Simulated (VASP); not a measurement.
# YN: band structure with TPSS

YN:

```xyz
2
Lattice="0.0000 2.4385 2.4385 2.4385 0.0000 2.4385 2.4385 2.4385 0.0000" Properties=species:S:1:pos:R:3 pbc="T T T"
Y     0.0000    0.0000    0.0000
N     2.4385    2.4385    2.4385
```

```yaml
Program: VASP 6.6.1
Task: band structure
Functional: TPSS
Potentials_or_basis: VASP PAW PBE potentials, release 64 (Y_sv, N)
Cutoff: 640 eV
k_mesh: 12 × 12 × 12
Occupations: gaussian, width 0.03 eV
Spin: no spin polarisation
Tolerance_level: screening
Purpose: bands
Route: KPOINTS_OPT
Further_INCAR_settings: ALGO = Normal; EDIFF = 1e-07; NBANDS = 20
```

```yaml
Pressure: 2.3 GPa
Band_gap_on_the_k_mesh: 0.17 eV (least direct gap 0.57 eV)
Band_gap_along_the_path: 0.17 eV (least direct gap 0.57 eV)
```

Levels at the corners of the path, in eV from the valence-band top:
```csv
point,band 5,band 6,band 7,band 8,band 9,band 10,band 11,band 12
Γ,-13.36,0.00,0.00,0.00,3.27,3.27,3.27,4.24
X,-12.95,-1.55,-0.40,-0.40,0.17,7.22,7.52,8.18
X,-12.95,-1.55,-0.40,-0.40,0.17,7.22,7.52,8.18
W,-12.44,-2.16,-1.59,-1.59,4.10,4.10,7.62,8.19
W,-12.44,-2.16,-1.59,-1.59,4.10,4.10,7.62,8.19
K,-12.47,-2.23,-1.64,-1.31,2.51,6.42,7.28,8.04
K,-12.47,-2.23,-1.64,-1.31,2.51,6.42,7.28,8.04
Γ,-13.36,0.00,0.00,0.00,3.27,3.27,3.27,4.24
Γ,-13.36,0.00,0.00,0.00,3.27,3.27,3.27,4.24
L,-11.58,-4.15,-2.26,-2.26,5.86,6.60,6.60,6.69
L,-11.58,-4.15,-2.26,-2.26,5.86,6.60,6.60,6.69
U,-12.47,-2.23,-1.64,-1.31,2.51,6.42,7.28,8.04
U,-12.47,-2.23,-1.64,-1.31,2.51,6.42,7.28,8.04
W,-12.44,-2.16,-1.59,-1.59,4.10,4.10,7.62,8.19
W,-12.44,-2.16,-1.59,-1.59,4.10,4.10,7.62,8.19
L,-11.58,-4.15,-2.26,-2.26,5.86,6.60,6.60,6.69
L,-11.58,-4.15,-2.26,-2.26,5.86,6.60,6.60,6.69
K,-12.47,-2.23,-1.64,-1.31,2.51,6.42,7.28,8.04
U,-12.47,-2.23,-1.64,-1.31,2.51,6.42,7.28,8.04
X,-12.95,-1.55,-0.40,-0.40,0.17,7.22,7.52,8.18
```

It took 14 min on 1 thread of Intel(R) Xeon(R) Platinum 8259CL CPU @ 2.50GHz (Skylake/Cascade Lake), with other jobs on the host, peak memory 0.23 GiB.

Caveat: semilocal functionals underestimate gaps, and a narrow one can read as zero; the PAW data sets were made with another functional, which shifts forces and pressure a little.
